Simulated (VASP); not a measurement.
A run of VASP 6.6.1 is set up as follows.

File INCAR:

```
SYSTEM = AlAs5
ALGO = Normal ; EDIFF = 1E-6
ENCUT = 500 ; GGA = PE
GGA_COMPAT = .False. ; ISIF = 2
ISMEAR = 0 ; LASPH = .True.
LCHARG = .False. ; LREAL = .False.
LWAVE = .False. ; NBANDS = 23
NELM = 120 ; PREC = Accurate
SIGMA = 0.1
```

KPOINTS

```
k-points
0
Gamma
  6 6 2
  0 0 0
```

The input POSCAR:

```
AlAs5
1.0
    4.3592175119      0.0000000000      0.0000000000
   -2.1796087560      3.7751931060      0.0000000000
    0.0000000000      0.0000000000      8.9370649181
Al As
1 5
Direct
    0.3333333333      0.6666666667      0.0000000000
    0.6666666667      0.3333333333      0.3629211962
    0.6666666667      0.3333333333      0.6370788038
    0.3333333333      0.6666666667      0.7084951656
    0.3333333333      0.6666666667      0.2915048344
    0.0000000000      0.0000000000      0.0000000000
```

Potentials or basis: VASP PAW PBE potentials, release 64 (Al, As).

Launch:

```console
$ cat potpaw_PBE.64/Al/POTCAR potpaw_PBE.64/As/POTCAR > POTCAR
$ mpirun -np 1 vasp_std > vasp.out
```

Question: Estimate the pressure.

Answer: 0.5 GPa.

Question: What does it give for the band gap on the k mesh?

Answer: Zero (bands 14 and 15 overlap by 1.30 eV).

Question: What does it give for the largest force?

Answer: 0.260 eV/Å.

Stress tensor (GPa, compression positive):
```
0.44 0.00 0.00
0.00 0.44 0.00
0.00 0.00 0.53
```

Run time: the PBE single point behind this (6 atoms in its input) took 63 s of wall time on one MPI rank of Intel Xeon 8481C. The host was shared with other jobs, which can slow a run.
